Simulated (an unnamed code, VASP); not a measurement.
# KCl: VASP beside the unnamed code

The input INCAR:

```
SYSTEM = KCl
PREC = Accurate ; ENCUT = 520
EDIFF = 1E-6 ; ISMEAR = 0
SIGMA = 0.05 ; LREAL = .False.
LASPH = .True. ; NELM = 80
ALGO = Normal ; ISIF = 2
LWAVE = .False. ; LCHARG = .False.
GGA = PS ; NBANDS = 24
```

The input KPOINTS:

```
Automatic mesh
0
Gamma
  6 6 6
  0 0 0
```

POSCAR

```
KCl
1.0
    0.0000000000     -3.1207041401     -3.1207041401
   -3.1207041401      0.0000000000     -3.1207041401
    3.1207041401      3.1207041401     -6.2414082803
K Cl
2 2
Direct
    0.4170805582      0.6115589886      0.4983729766
    0.0926815821      0.8851869646     -0.0016270234
    0.7446165996      0.7517944668      0.7517944668
    0.2446165996      0.2517944668      0.2517944668
```

Input for the unnamed code:

```yaml
crystal:
  lattice:
    - [0.0, -3.1207041401, -3.1207041401]
    - [-3.1207041401, 0.0, -3.1207041401]
    - [3.1207041401, 3.1207041401, -6.2414082803]
  atoms:
    - { symbol: K, position: [0.4170805582, 0.6115589886, 0.4983729766] }
    - { symbol: K, position: [0.0926815821, 0.8851869646, -0.0016270234] }
    - { symbol: Cl, position: [0.7446165996, 0.7517944668, 0.7517944668] }
    - { symbol: Cl, position: [0.2446165996, 0.2517944668, 0.2517944668] }
basis:
  ecutwfc: 420
kpoints:
  mp_grid: { grid: [6, 6, 6] }
hamiltonian:
  xc: pbesol
scf:
  occupations: { method: gaussian, width: 0.05 }
output:
  forces: true
  stress: true
  eigenvalues: true
```

Change from the starting cell: mode 4 frozen in at -0.454 Å and mode 9 at -0.022 Å (largest displacements).

Alike in both runs: task single point; functional PBEsol; k mesh 6 × 6 × 6; occupations gaussian, width 0.05 eV; no spin polarisation.

|  | VASP | unnamed code |
| --- | --- | --- |
| version | VASP 6.6.1 | unnamed code |
| potentials or method | VASP PAW PBE potentials, release 64 (K_sv, Cl) | scalar-relativistic, plane waves, PAW |
| plane-wave cutoff (eV) | 520 | 420 |
| valence electrons in the cell | 32 | 32 |

VASP gave:

| Item | Value |
| --- | --- |
| gap on the k mesh at the Fermi level (eV) | 5.09 |
| least direct gap on the mesh (eV) | 5.09 |
| pressure (GPa) | 1.7 |
| traceless stress, the component that is largest in VASP (GPa) | -1.68 |
| rms of the force components (eV/Å) | 0.324 |

Question: What did the unnamed code give for the same quantities?

Answer: gap on the k mesh at the Fermi level (eV): 5.10; least direct gap on the mesh (eV): 5.10; pressure (GPa): 1.7; traceless stress, the component that is largest in VASP (GPa): -1.65; rms of the force components (eV/Å): 0.317.

VASP's potentials were made for PBE, not for PBEsol. Atom by atom the forces differ by 0.006 eV/Å (rms over components).

Cost of the runs:

|  | VASP | unnamed code |
| --- | --- | --- |
| wall time | not given | 10 s |
| run on | 1 core | 1 thread |
| processor | Intel Xeon Platinum 8375C (Ice Lake) | Intel Xeon 6975P-C (Granite Rapids) |
| launch command | `mpirun -np 1 vasp_std > vasp.out` | `dft run input.yaml --threads 1 --pin off --max-ram 2048MiB --backend cpu --events-out ev --progress --plain --runs-dir out` |

Each time is that of a single run on a host shared with other jobs, which can slow it. A run may also have computed things that aren't shown. The unnamed code was a development build. These times show the scale of the cost.
